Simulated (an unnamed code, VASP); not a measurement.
# CoO in VASP and in the unnamed code

```
Co O
1.0
     1.60222    0.92504    2.56647
    -1.60222    0.92504    2.56647
     0.00000   -1.85008    2.56647
Co O
1 1
Direct
  0.99898 0.99898 0.99898
  0.75102 0.75102 0.75102
```

Alike in both runs: task single point; functional PBEsol; dispersion D4; k mesh 10 × 10 × 10; occupations methfessel-paxton of order 1, width 0.1 eV; collinear spin; Hubbard terms Co d U = 7.0 eV.

|  | VASP | unnamed code |
| --- | --- | --- |
| version | VASP 6.6.1 | unnamed code |
| potentials or method | VASP PAW PBE potentials, release 64 (Co_sv, O) | PseudoDojo stringent (PBEsol files) |
| plane-wave cutoff (eV) | 700 | 1415 |
| valence electrons in the cell | 23 | 23 |

```tsv
	VASP	unnamed code	unnamed code less VASP
gap on the k mesh at the Fermi level (eV)	0.70	0.71	+0.009
least direct gap on the mesh (eV)	0.70	0.71	+0.009
net moment per atom (μB)	1.50	1.50	0.000
size of the moment on the site where the two differ most (μB)	2.71	2.49	-0.224
```

VASP's potentials were made for PBE, not for PBEsol. Site moments also hang on the region over which each program counts them. The programs project onto different local orbitals, so the same U acts differently, and such runs can settle in different states.

Noted on the unnamed code's run: the magnetic or orbital state may not be the lowest.

Run times:

|  | VASP | unnamed code |
| --- | --- | --- |
| wall time | not given | 28 s |
| run on | 1 core | 1 thread |
| processor | AMD EPYC 7R43 (Zen 3) | Intel Xeon 6975P-C (Granite Rapids) |
| launch command | `mpirun -np 1 vasp_std > vasp.out` | `dft run input.yaml --threads 1 --pin off --max-ram 2560MiB --backend cpu --events-out ev --progress --plain --runs-dir out` |

Each run was timed once on a host shared with other jobs, which can slow it. A run may also have computed things that aren't shown. The unnamed code was a development build. These times show the scale of the cost.
